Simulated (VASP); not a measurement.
# Ca (Fm-3m) in VASP: a series of runs

Ca is run at these levels: PBE; tasks: single point, relaxation of cell and atoms.

Everything below comes from runs of VASP 6.6.1. Logs are shortened: lines on timing, memory, paths and dates and some standing lists are left out, and cuts for length are marked.

## (1) The cell of the first run

Symmetry: Fm-3m, No. 225, cubic system. Conventional cell: a = 5.500 Å, b = 5.500 Å, c = 5.500 Å, α = 90.00°, β = 90.00°, γ = 90.00°. Within 5.1 Å of Ca (site symmetry m-3m) lie 12 Ca at 3.89 Å.

## (2) Single point, PBE

File INCAR:

```
SYSTEM = Ca
ALGO = Normal
EDIFF = 1E-6
ENCUT = 500
GGA = PE
GGA_COMPAT = .False.
ISIF = 2
ISMEAR = -1
LASPH = .True.
LCHARG = .False.
LREAL = .False.
LWAVE = .False.
NBANDS = 11
NELM = 120
PREC = Accurate
SIGMA = 0.02
```

File KPOINTS:

```
k-points
0
Gamma
  6 6 6
  0 0 0
```

File POSCAR:

```
Ca
1.0
    0.0000000000      2.7501444825      2.7501444825
    2.7501444825      0.0000000000      2.7501444825
    2.7501444825      2.7501444825      0.0000000000
Ca
1
Direct
    0.0000000000      0.0000000000      0.0000000000
```

Potentials or basis: VASP PAW PBE potentials, release 64 (Ca_sv).

The run is started by

```console
$ cat potpaw_PBE.64/Ca_sv/POTCAR > POTCAR
$ mpirun -np 1 vasp_std > vasp.out
```

OUTCAR:

```text
SYSTEM = Ca
   EDIFF = 1E-6
   ENCUT = 500
   GGA = PE
   ISIF = 2
   ISMEAR = -1
   LASPH = .True.
   LREAL = .False.
   NELM = 120
   PREC = Accurate

 ion  position               nearest neighbor table
   1  0.000  0.000  0.000-

  LATTYP: Found a face centered cubic cell.
 ALAT       =     5.5002889650

  Lattice vectors:

 A1 = (   0.0000000000,   2.7501444825,   2.7501444825)
 A2 = (   2.7501444825,   0.0000000000,   2.7501444825)
 A3 = (   2.7501444825,   2.7501444825,   0.0000000000)

Analysis of symmetry for initial positions (statically):
=====================================================================
 Subroutine PRICEL returns:
 Original cell was already a primitive cell.

 Routine SETGRP: Setting up the symmetry group for a
 face centered cubic supercell.

 Subroutine GETGRP returns: Found 48 space group operations
 (whereof 48 operations were pure point group operations)
 out of a pool of 48 trial point group operations.

The static configuration has the point symmetry O_h .

Analysis of symmetry for dynamics (positions and initial velocities):
=====================================================================
 Subroutine PRICEL returns:
 Original cell was already a primitive cell.

 Routine SETGRP: Setting up the symmetry group for a
 face centered cubic supercell.

 Subroutine GETGRP returns: Found 48 space group operations
 (whereof 48 operations were pure point group operations)
 out of a pool of 48 trial point group operations.

The dynamic configuration has the point symmetry O_h .

 Subroutine INISYM returns: Found 48 space group operations
 (whereof 48 operations are pure point group operations),
 and found     1 'primitive' translations

----------------------------------------------------------------------------------------

                                     Primitive cell

  volume of cell :      41.6003

  direct lattice vectors                    reciprocal lattice vectors
     0.000000000  2.750144483  2.750144483    -0.181808630  0.181808630  0.181808630
     2.750144483  0.000000000  2.750144483     0.181808630 -0.181808630  0.181808630
     2.750144483  2.750144483  0.000000000     0.181808630  0.181808630 -0.181808630

  length of vectors
     3.889291626  3.889291626  3.889291626     0.314901784  0.314901784  0.314901784

  position of ions in fractional coordinates (direct lattice)
     0.000000000  0.000000000  0.000000000

  ion indices of the primitive-cell ions
   primitive index   ion index
                 1           1

----------------------------------------------------------------------------------------

 KPOINTS: k-points

Automatic generation of k-mesh.
 Grid dimensions read from file:
 generate k-points for:    6    6    6

 Generating k-lattice:

  Cartesian coordinates                     Fractional coordinates (reciprocal lattice)
    -0.030301438  0.030301438  0.030301438     0.166666667  0.000000000  0.000000000
     0.030301438 -0.030301438  0.030301438     0.000000000  0.166666667  0.000000000
     0.030301438  0.030301438 -0.030301438     0.000000000  0.000000000  0.166666667

  Length of vectors
     0.052483631  0.052483631  0.052483631

  Shift w.r.t. Gamma in fractional coordinates (k-lattice)
     0.000000000  0.000000000  0.000000000

 Subroutine IBZKPT returns following result:
 ===========================================

 Found     16 irreducible k-points:

 Following reciprocal coordinates:
            Coordinates               Weight
  0.000000  0.000000  0.000000      1.000000
  0.166667  0.000000  0.000000      8.000000
  0.333333  0.000000  0.000000      8.000000
  0.500000  0.000000  0.000000      4.000000
  0.166667  0.166667  0.000000      6.000000
  0.333333  0.166667  0.000000     24.000000
[... 8 lines left out ...]
 -0.333333  0.333333  0.166667     24.000000
 -0.333333  0.500000  0.166667     12.000000
   k-points           NKPTS =     16   k-points in BZ     NKDIM =     16   number of bands    NBANDS=     11
   number of dos      NEDOS =    301   number of ions     NIONS =      1
   total plane-waves  NPLWV =  21952
   dimension x,y,z NGX =    28 NGY =   28 NGZ =   28
   dimension x,y,z NGXF=    56 NGYF=   56 NGZF=   56
   ions per type =               1
   NGX,Y,Z   is equivalent  to a cutoff of  11.97, 11.97, 11.97 a.u.
   NGXF,Y,Z  is equivalent  to a cutoff of  23.94, 23.94, 23.94 a.u.
 SYSTEM =  Ca
   PREC   = accura    normal or accurate (medium, high low for compatibility)
   ISTART =      0    job   : 0-new  1-cont  2-samecut
   ICHARG =      2    charge: 1-file 2-atom 10-const
   ISPIN  =      1    spin polarized calculation?
   LNONCOLLINEAR =      F non collinear calculations
   LSORBIT =      F    spin-orbit coupling
   LASPH  =      T    aspherical Exc in radial PAW
   ENCUT  =  500.0 eV  36.75 Ry    6.06 a.u.   7.09  7.09  7.09*2*pi/ulx,y,z
   NELM   =    120;   NELMIN=  2; NELMDL= -5     # of ELM steps
   EDIFF  = 0.1E-05   stopping-criterion for ELM
   LREAL  =      F    real-space projection
[... 7 lines left out ...]
   TEBEG  =    0.0;   TEEND  =   0.0 temperature during run
   PSTRESS=    0.0 pullay stress
   NELECT =      10.0000    total number of electrons
   NUPDOWN=      -1.0000    fix difference up-down
   EMIN   =  10.00;   EMAX   =-10.00  energy-range for DOS
   EFERMI =   0.00;   METHOD = LEGACY
   ISMEAR =    -1;   SIGMA  =   0.02  broadening in eV -4-tet -1-fermi 0-gaus
   EFERMI_NEDOS =   21; number of points for ismear=-14 and -15
   IALGO  =     38    algorithm
   IMIX   =      4    mixing-type and parameters
     AMIX     =   0.40;   BMIX     =  1.00
     AMIX_MAG =   1.60;   BMIX_MAG =  1.00
  volume/ion in A,a.u.               =      41.60       280.73
  Fermi-wavevector in a.u.,A,eV,Ry     =   1.017910  1.923571 14.097547  1.036140
  Thomas-Fermi vector in A             =   2.151338
   LORBIT       =      0    0 simple, 1 ext, 2 COOP (PROOUT), +10 PAW based schemes
   GGA     = PE    functional components
   LHFCALC =     F    Hartree Fock is set to
   AEXX    =    0.0000 exact exchange contribution
   IVDW    =     0    specifies the selected vdW correction
   LEPSILON=     F    determine dielectric tensor
   LRPA    =     F    only Hartree local field effects (RPA)
 non-spin polarized calculation
  energy-cutoff  :      500.00
  volume of cell :       41.60
 maximum number of plane-waves:      1067
   NGX = 15   NGY = 15   NGZ = 15

 number of electron      10.0000000 magnetization

 number of electron       9.9999997 magnetization

 Free energy of the ion-electron system (eV)
  ---------------------------------------------------
  ext. energy  EPLUGINS =         0.00000000
  ---------------------------------------------------
  free energy    TOTEN  =        -1.90520244 eV

  energy without entropy =       -1.90217372  energy(sigma->0) =       -1.90368808

 E-fermi :   2.0592     XC(G=0):  -7.7778

 val. band max:        2.0279986971   @ k =  -0.3333   0.3333   0.1667
 cond. band min:       2.1320791082   @ k =  -0.3333   0.3333   0.1667
 fundamental gap:      0.1040804111
 Fermi energy:         2.0592204145

 k-point     1 :       0.0000    0.0000    0.0000
  band No.  band energies     occupation
      1     -39.9638      2.00000
      2     -20.8799      2.00000
      3     -20.8799      2.00000
      4     -20.8799      2.00000
      5      -2.0291      2.00000
      6       4.3766      0.00000
      7       4.3766      0.00000
      8       4.3766      0.00000
      9       5.4606      0.00000
     10       5.4606      0.00000
     11      11.2033      0.00000

 k-point     2 :       0.1667    0.0000    0.0000
  band No.  band energies     occupation
      1     -39.9601      2.00000
      2     -20.9168      2.00000
      3     -20.8850      2.00000
      4     -20.8850      2.00000
      5      -1.5564      2.00000
      6       3.9071      0.00000
      7       4.5114      0.00000
      8       4.5114      0.00000
      9       5.3692      0.00000
     10       5.3692      0.00000
     11      10.8190      0.00000

 k-point     3 :       0.3333    0.0000    0.0000
  band No.  band energies     occupation
      1     -39.9528      2.00000
      2     -20.9897      2.00000
      3     -20.8950      2.00000
      4     -20.8950      2.00000
      5      -0.2813      2.00000
      6       2.9143      0.00000
      7       4.4039      0.00000
      8       4.4039      0.00000
      9       5.7512      0.00000
     10       5.7512      0.00000
     11       8.3752      0.00000

 k-point     4 :       0.5000    0.0000    0.0000
  band No.  band energies     occupation
      1     -39.9492      2.00000
      2     -21.0256      2.00000
      3     -20.9000      2.00000
      4     -20.9000      2.00000
      5       1.0296      2.00000
      6       1.8723      1.99982
      7       4.2567      0.00000
      8       4.2567      0.00000
      9       6.1606      0.00000
     10       6.1606      0.00000
     11       7.3077      0.00000
[... 127 lines left out ...]
 k-point    14 :       0.5000    0.3333    0.1667
  band No.  band energies     occupation
      1     -39.9480      2.00000
      2     -20.9884      2.00000
      3     -20.9391      2.00000
      4     -20.9126      2.00000
      5       0.7287      2.00000
      6       2.8881      0.00000
      7       3.3763      0.00000
      8       5.0012      0.00000
      9       5.5551      0.00000
     10       6.4228      0.00000
     11       8.3402      0.00000

 k-point    15 :      -0.3333    0.3333    0.1667
  band No.  band energies     occupation
      1     -39.9456      2.00000
      2     -20.9929      2.00000
      3     -20.9566      2.00000
      4     -20.9208      2.00000
      5       2.0280      1.65302
      6       2.1321      0.05102
      7       3.1652      0.00000
      8       4.8125      0.00000
      9       5.9804      0.00000
     10       6.8622      0.00000
     11       6.9751      0.00000

 k-point    16 :      -0.3333    0.5000    0.1667
  band No.  band energies     occupation
      1     -39.9444      2.00000
      2     -20.9962      2.00000
      3     -20.9543      2.00000
      4     -20.9342      2.00000
      5       1.9964      1.91708
      6       2.6413      0.00000
      7       2.8437      0.00000
      8       5.0276      0.00000
      9       6.3493      0.00000
     10       6.8471      0.00000
     11       7.4066      0.00000

------------------------ aborting loop because EDIFF is reached ----------------------------------------

  FORCE on cell =-STRESS in cart. coord.  units (eV):
  Direction    XX          YY          ZZ          XY          YZ          ZX
  --------------------------------------------------------------------------------------
  -------------------------------------------------------------------------------------
  Total        0.0097460      0.0097460      0.0097460      0.0000000      0.0000000      0.0000000
  in kB        0.3753529      0.3753529      0.3753529      0.0000000      0.0000000      0.0000000
  external PRESSURE =       0.3753529 kB  Pullay stress =       0.0000000 kB

 VOLUME and BASIS-vectors are now :
 -----------------------------------------------------------------------------
  energy-cutoff  :      500.00
  volume of cell :       41.60
      direct lattice vectors                 reciprocal lattice vectors
     0.000000000  2.750144483  2.750144483    -0.181808630  0.181808630  0.181808630
     2.750144483  0.000000000  2.750144483     0.181808630 -0.181808630  0.181808630
     2.750144483  2.750144483  0.000000000     0.181808630  0.181808630 -0.181808630

 POSITION                                       TOTAL-FORCE (eV/Angst)
 -----------------------------------------------------------------------------------
      0.00000      0.00000      0.00000         0.000000      0.000000     -0.000000
 -----------------------------------------------------------------------------------
    total drift:                               -0.000000     -0.000000     -0.000000

  FREE ENERGIE OF THE ION-ELECTRON SYSTEM (eV)
  ---------------------------------------------------
  free  energy   TOTEN  =        -1.9052024398 eV

  energy  without entropy=       -1.9021737171  energy(sigma->0) =       -1.90368808
```

Run time: 3 s. Hardware: 1 thread of Intel Xeon 6975P-C (Granite Rapids), shared host; peak memory 0.15 GiB.

What came out:

| Quantity | Value |
| --- | --- |
| Free energy | -1.9052 eV |
| Pressure | 0.0 GPa |
| Band gap on the k mesh | zero (bands 5 and 6 overlap by 0.16 eV) |

## (3) Relaxation of cell and atoms, PBE

File INCAR:

```
ALGO = Normal
EDIFF = 1E-7
EDIFFG = -0.03
ENCUT = 500
GGA = PE
GGA_COMPAT = False
IBRION = 2
ISIF = 3
ISMEAR = -1
LASPH = True
LCHARG = False
LREAL = False
LWAVE = False
NELM = 120
NELMIN = 4
NSW = 80
PREC = Accurate
SIGMA = 0.02
```

File KPOINTS:

```
k-points
0
Gamma
  6 6 6
```

POSCAR is that of step 2.

Potentials or basis: VASP PAW PBE potentials, release 64 (Ca_sv).

The run is started by

```console
$ cat potpaw_PBE.64/Ca_sv/POTCAR > POTCAR
$ mpirun -np 1 vasp_std > vasp.out
```

It took 3.5 s on 1 thread of Intel Xeon 6975P-C (Granite Rapids), shared host; peak memory 0.15 GiB.

It converged, with:

```
Free energy             : -1.9052 eV
Pressure after relaxing : 0.1 GPa
Band gap on the k mesh  : zero (bands 5 and 6 overlap by 0.16 eV)
```

Final structure:
```
Ca
1.0
     0.00000    2.75014    2.75014
     2.75014    0.00000    2.75014
     2.75014    2.75014    0.00000
Ca
1
Direct
  0.00000 0.00000 0.00000
```

Levels at points of the mesh, in eV from the Fermi level:
| k point | band 3 | band 4 | band 5 | band 6 | band 7 | band 8 |
| --- | --- | --- | --- | --- | --- | --- |
| (0.00, 0.00, 0.00) | -22.94 | -22.94 | -4.09 | 2.32 | 2.32 | 2.32 |
| (0.50, 0.00, 0.00) | -22.96 | -22.96 | -1.03 | -0.19 | 2.20 | 2.20 |
| (0.50, 0.50, 0.00) | -22.99 | -22.99 | -0.51 | 0.53 | 0.96 | 4.09 |

The gap in the log of VASP goes by the Fermi energy; the results here count the filled bands.